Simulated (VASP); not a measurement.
# Rb (Pnma) in VASP: single point with PBEsol

Aim: the single point of Rb with PBEsol.

Program: VASP 6.6.1. These are calculated values, not measurements. Logs are shortened: lines on timing, memory, paths and dates and some standing lists are left out, and cuts for length are marked.

### Step 1. The cell of the first run

The structure is orthorhombic, space group Pnma (No. 62). The conventional cell has a = 5.740 Å, b = 4.640 Å, c = 12.380 Å, α = 90.00°, β = 90.00°, γ = 90.00°. Within 4.7 Å of Rb (site symmetry m) lie 6 Rb at 3.56 to 4.64 Å.

### Step 2. Single point, PBEsol

INCAR

```
SYSTEM = Rb
PREC = Accurate
ENCUT = 500
EDIFF = 1E-6
ISMEAR = 0
SIGMA = 0.1
LREAL = .False.
LASPH = .True.
NELM = 120
ALGO = Normal
ISIF = 2
LWAVE = .False.
LCHARG = .False.
GGA = PS
NBANDS = 26
GGA_COMPAT = .False.
```

KPOINTS

```
regular mesh
0
Gamma
  4 4 2
  0 0 0
```

POSCAR

```
Rb
1.0
    5.7400000000      0.0000000000      0.0000000000
    0.0000000000      4.6400000000      0.0000000000
    0.0000000000      0.0000000000     12.3800000000
Rb
4
Direct
    0.0470000000      0.2500000000      0.8930000000
    0.4530000000      0.7500000000      0.3930000000
    0.5470000000      0.2500000000      0.6070000000
    0.9530000000      0.7500000000      0.1070000000
```

Potentials or basis: VASP PAW PBE potentials, release 64 (Rb_sv).

Run with:

```console
cat potpaw_PBE.64/Rb_sv/POTCAR > POTCAR
mpirun -np 1 vasp_std > vasp.out
```

OUTCAR:

```text
SYSTEM = Rb
   PREC = Accurate
   ENCUT = 500
   EDIFF = 1E-6
   ISMEAR = 0
   LREAL = .False.
   LASPH = .True.
   NELM = 120
   ISIF = 2
   GGA = PS

 ion  position               nearest neighbor table
   1  0.047  0.250  0.893-   4 3.56   4 3.56   3 4.56   3 4.56
   2  0.453  0.750  0.393-   3 3.56   3 3.56   4 4.56   4 4.56
   3  0.547  0.250  0.607-   2 3.56   2 3.56   1 4.56   1 4.56
   4  0.953  0.750  0.107-   1 3.56   1 3.56   2 4.56   2 4.56

  LATTYP: Found a simple orthorhombic cell.
 ALAT       =     4.6400000000
 B/A-ratio  =     1.2370689655
 C/A-ratio  =     2.6681034483

  Lattice vectors:

 A1 = (   0.0000000000,  -4.6400000000,   0.0000000000)
 A2 = (   5.7400000000,   0.0000000000,   0.0000000000)
 A3 = (   0.0000000000,   0.0000000000,  12.3800000000)

Analysis of symmetry for initial positions (statically):
=====================================================================
 Subroutine PRICEL returns:
 Original cell was already a primitive cell.

 Routine SETGRP: Setting up the symmetry group for a
 simple orthorhombic supercell.

 Subroutine GETGRP returns: Found  8 space group operations
 (whereof  2 operations were pure point group operations)
 out of a pool of  8 trial point group operations.

The static configuration has the point symmetry S_2 .
 The point group associated with its full space group is D_2h.

Analysis of symmetry for dynamics (positions and initial velocities):
=====================================================================
 Subroutine PRICEL returns:
 Original cell was already a primitive cell.

 Routine SETGRP: Setting up the symmetry group for a
 simple orthorhombic supercell.

 Subroutine GETGRP returns: Found  8 space group operations
 (whereof  2 operations were pure point group operations)
 out of a pool of  8 trial point group operations.

The dynamic configuration has the point symmetry S_2 .
 The point group associated with its full space group is D_2h.

 Subroutine INISYM returns: Found  8 space group operations
 (whereof  2 operations are pure point group operations),
 and found     1 'primitive' translations

----------------------------------------------------------------------------------------

                                     Primitive cell

  volume of cell :     329.7240

  direct lattice vectors                    reciprocal lattice vectors
     5.740000000  0.000000000  0.000000000     0.174216028  0.000000000  0.000000000
     0.000000000  4.640000000  0.000000000     0.000000000  0.215517241  0.000000000
     0.000000000  0.000000000 12.380000000     0.000000000  0.000000000  0.080775444

  length of vectors
     5.740000000  4.640000000 12.380000000     0.174216028  0.215517241  0.080775444

  position of ions in fractional coordinates (direct lattice)
     0.047000000  0.250000000  0.893000000
     0.453000000  0.750000000  0.393000000
     0.547000000  0.250000000  0.607000000
     0.953000000  0.750000000  0.107000000

  ion indices of the primitive-cell ions
   primitive index   ion index
                 1           1
                 2           2
                 3           3
                 4           4

----------------------------------------------------------------------------------------

 KPOINTS: regular mesh

Automatic generation of k-mesh.
 Grid dimensions read from file:
 generate k-points for:    4    4    2

 Generating k-lattice:

  Cartesian coordinates                     Fractional coordinates (reciprocal lattice)
     0.043554007  0.000000000  0.000000000     0.250000000  0.000000000  0.000000000
     0.000000000  0.053879310  0.000000000     0.000000000  0.250000000  0.000000000
     0.000000000  0.000000000  0.040387722     0.000000000  0.000000000  0.500000000

  Length of vectors
     0.043554007  0.053879310  0.040387722

  Shift w.r.t. Gamma in fractional coordinates (k-lattice)
     0.000000000  0.000000000  0.000000000

 Subroutine IBZKPT returns following result:
 ===========================================

 Found     18 irreducible k-points:

 Following reciprocal coordinates:
            Coordinates               Weight
  0.000000  0.000000  0.000000      1.000000
  0.250000  0.000000  0.000000      2.000000
  0.500000  0.000000  0.000000      1.000000
  0.000000  0.250000  0.000000      2.000000
  0.250000  0.250000  0.000000      4.000000
  0.500000  0.250000  0.000000      2.000000
[... 10 lines left out ...]
  0.250000  0.500000  0.500000      2.000000
  0.500000  0.500000  0.500000      1.000000
   k-points           NKPTS =     18   k-points in BZ     NKDIM =     18   number of bands    NBANDS=     26
   number of dos      NEDOS =    301   number of ions     NIONS =      4
   total plane-waves  NPLWV = 136080
   dimension x,y,z NGX =    42 NGY =   36 NGZ =   90
   dimension x,y,z NGXF=    84 NGYF=   72 NGZF=  180
   ions per type =               4
   NGX,Y,Z   is equivalent  to a cutoff of  12.16, 12.90, 12.09 a.u.
   NGXF,Y,Z  is equivalent  to a cutoff of  24.33, 25.80, 24.17 a.u.
 SYSTEM =  Rb
   PREC   = accura    normal or accurate (medium, high low for compatibility)
   ISTART =      0    job   : 0-new  1-cont  2-samecut
   ICHARG =      2    charge: 1-file 2-atom 10-const
   ISPIN  =      1    spin polarized calculation?
   LNONCOLLINEAR =      F non collinear calculations
   LSORBIT =      F    spin-orbit coupling
   LASPH  =      T    aspherical Exc in radial PAW
   ENCUT  =  500.0 eV  36.75 Ry    6.06 a.u.  10.47  8.46 22.57*2*pi/ulx,y,z
   NELM   =    120;   NELMIN=  2; NELMDL= -5     # of ELM steps
   EDIFF  = 0.1E-05   stopping-criterion for ELM
   LREAL  =      F    real-space projection
   EDIFFG = 0.1E-04   stopping-criterion for IOM
   NSW    =      0    number of steps for IOM
   IBRION =     -1    ionic relax: 0-MD 1-quasi-New 2-CG
   NFREE  =      0    steps in history (QN), initial steepest desc. (CG)
   ISIF   =      2    stress and relaxation
   ISYM   =      2    0-nonsym 1-usesym 2-fastsym
   POTIM  = 0.5000    time-step for ionic-motion
   TEBEG  =    0.0;   TEEND  =   0.0 temperature during run
   PSTRESS=    0.0 pullay stress
   NELECT =      36.0000    total number of electrons
   NUPDOWN=      -1.0000    fix difference up-down
   EMIN   =  10.00;   EMAX   =-10.00  energy-range for DOS
   EFERMI =   0.00;   METHOD = LEGACY
   ISMEAR =     0;   SIGMA  =   0.10  broadening in eV -4-tet -1-fermi 0-gaus
   EFERMI_NEDOS =   21; number of points for ismear=-14 and -15
   IALGO  =     38    algorithm
   IMIX   =      4    mixing-type and parameters
     AMIX     =   0.40;   BMIX     =  1.00
     AMIX_MAG =   1.60;   BMIX_MAG =  1.00
  volume/ion in A,a.u.               =      82.43       556.27
  Fermi-wavevector in a.u.,A,eV,Ry     =   0.782454  1.478624  8.329953  0.612234
  Thomas-Fermi vector in A             =   1.886181
   LORBIT       =      0    0 simple, 1 ext, 2 COOP (PROOUT), +10 PAW based schemes
   GGA     = PS    functional components
   LHFCALC =     F    Hartree Fock is set to
   AEXX    =    0.0000 exact exchange contribution
   IVDW    =     0    specifies the selected vdW correction
   LEPSILON=     F    determine dielectric tensor
   LRPA    =     F    only Hartree local field effects (RPA)
 non-spin polarized calculation
 Gauss-broadening in eV      SIGMA  =   0.10
  energy-cutoff  :      500.00
  volume of cell :      329.72
 maximum number of plane-waves:      8418
 NGX is ok and might be reduce to    42

 number of electron      35.9999999 magnetization

 Free energy of the ion-electron system (eV)
  ---------------------------------------------------
  ext. energy  EPLUGINS =         0.00000000
  ---------------------------------------------------
  free energy    TOTEN  =        -2.78715077 eV

  energy without entropy =       -2.77415498  energy(sigma->0) =       -2.78065287

 E-fermi :   0.2369     XC(G=0):  -5.7416

 val. band max:        0.1924582109   @ k =   0.0000   0.5000   0.5000
 cond. band min:       0.2592297805   @ k =   0.5000   0.2500   0.5000
 fundamental gap:      0.0667715696
 Fermi energy:         0.2369331598

 k-point     1 :       0.0000    0.0000    0.0000
  band No.  band energies     occupation
      1     -29.0755      2.00000
      2     -29.0706      2.00000
      3     -28.9772      2.00000
      4     -28.9721      2.00000
      5     -13.4806      2.00000
      6     -13.4194      2.00000
[... 18 lines left out ...]
     25       2.6585      0.00000
     26       2.9085      0.00000

 k-point     2 :       0.2500    0.0000    0.0000
  band No.  band energies     occupation
      1     -29.0747      2.00000
      2     -29.0712      2.00000
      3     -28.9764      2.00000
      4     -28.9728      2.00000
      5     -13.4726      2.00000
      6     -13.4300      2.00000
[... 18 lines left out ...]
     25       2.5712      0.00000
     26       2.5878      0.00000

 k-point     3 :       0.5000    0.0000    0.0000
  band No.  band energies     occupation
      1     -29.0728      2.00000
      2     -29.0728      2.00000
      3     -28.9745      2.00000
      4     -28.9745      2.00000
      5     -13.4526      2.00000
      6     -13.4526      2.00000
[... 18 lines left out ...]
     25       2.4710      0.00000
     26       2.4710      0.00000

 k-point     4 :       0.0000    0.2500    0.0000
  band No.  band energies     occupation
      1     -29.0590      2.00000
      2     -29.0541      2.00000
      3     -28.9895      2.00000
      4     -28.9844      2.00000
      5     -13.4895      2.00000
      6     -13.4394      2.00000
[... 18 lines left out ...]
     25       2.6338      0.00000
     26       2.8654      0.00000
[... 322 lines left out ...]
      1     -29.0221      2.00000
      2     -29.0221      2.00000
      3     -29.0172      2.00000
      4     -29.0172      2.00000
      5     -13.4934      2.00000
      6     -13.4934      2.00000
[... 18 lines left out ...]
     25       2.5503      0.00000
     26       2.5535      0.00000

 k-point    17 :       0.2500    0.5000    0.5000
  band No.  band energies     occupation
      1     -29.0213      2.00000
      2     -29.0213      2.00000
      3     -29.0178      2.00000
      4     -29.0178      2.00000
      5     -13.4898      2.00000
      6     -13.4898      2.00000
[... 18 lines left out ...]
     25       2.3566      0.00000
     26       2.3566      0.00000

 k-point    18 :       0.5000    0.5000    0.5000
  band No.  band energies     occupation
      1     -29.0195      2.00000
      2     -29.0195      2.00000
      3     -29.0195      2.00000
      4     -29.0195      2.00000
      5     -13.4823      2.00000
      6     -13.4823      2.00000
[... 18 lines left out ...]
     25       2.6077      0.00000
     26       2.6077      0.00000

------------------------ aborting loop because EDIFF is reached ----------------------------------------

  FORCE on cell =-STRESS in cart. coord.  units (eV):
  Direction    XX          YY          ZZ          XY          YZ          ZX
  --------------------------------------------------------------------------------------
  -------------------------------------------------------------------------------------
  Total       -1.0725115      3.0921031      3.8681112      0.0000000      0.0000000      0.0000000
  in kB       -5.2114911     15.0249843     18.7957220      0.0000000      0.0000000      0.0000000
  external PRESSURE =       9.5364050 kB  Pullay stress =       0.0000000 kB

 VOLUME and BASIS-vectors are now :
 -----------------------------------------------------------------------------
  energy-cutoff  :      500.00
  volume of cell :      329.72
      direct lattice vectors                 reciprocal lattice vectors
     5.740000000  0.000000000  0.000000000     0.174216028  0.000000000  0.000000000
     0.000000000  4.640000000  0.000000000     0.000000000  0.215517241  0.000000000
     0.000000000  0.000000000 12.380000000     0.000000000  0.000000000  0.080775444

 POSITION                                       TOTAL-FORCE (eV/Angst)
 -----------------------------------------------------------------------------------
      0.26978      1.16000     11.05534         0.191321     -0.000000     -0.705026
      2.60022      3.48000      4.86534        -0.191321     -0.000000     -0.705026
      3.13978      1.16000      7.51466         0.191321      0.000000      0.705026
      5.47022      3.48000      1.32466        -0.191321     -0.000000      0.705026
 -----------------------------------------------------------------------------------
    total drift:                                0.000000     -0.000000      0.000000

  FREE ENERGIE OF THE ION-ELECTRON SYSTEM (eV)
  ---------------------------------------------------
  free  energy   TOTEN  =        -2.7871507690 eV

  energy  without entropy=       -2.7741549789  energy(sigma->0) =       -2.78065287
```

Run time: 2.1 min. Hardware: 1 thread of Intel Xeon (Emerald Rapids), shared host; peak memory 0.38 GiB.

Results:

```
Free energy            : -2.7872 eV
Pressure               : 1.0 GPa
Largest force          : 0.731 eV/Å
Band gap on the k mesh : zero (bands 18 and 19 overlap by 1.52 eV)
```

Forces in eV/Å, atoms in the order of the input:
```
Rb   0.191  0.000 -0.705
Rb  -0.191  0.000 -0.705
Rb   0.191  0.000  0.705
Rb  -0.191  0.000  0.705
```

Caveat: the PAW data sets were made with another functional, which shifts forces and pressure a little.

The gap in the log of VASP goes by the Fermi energy; the results here count the filled bands.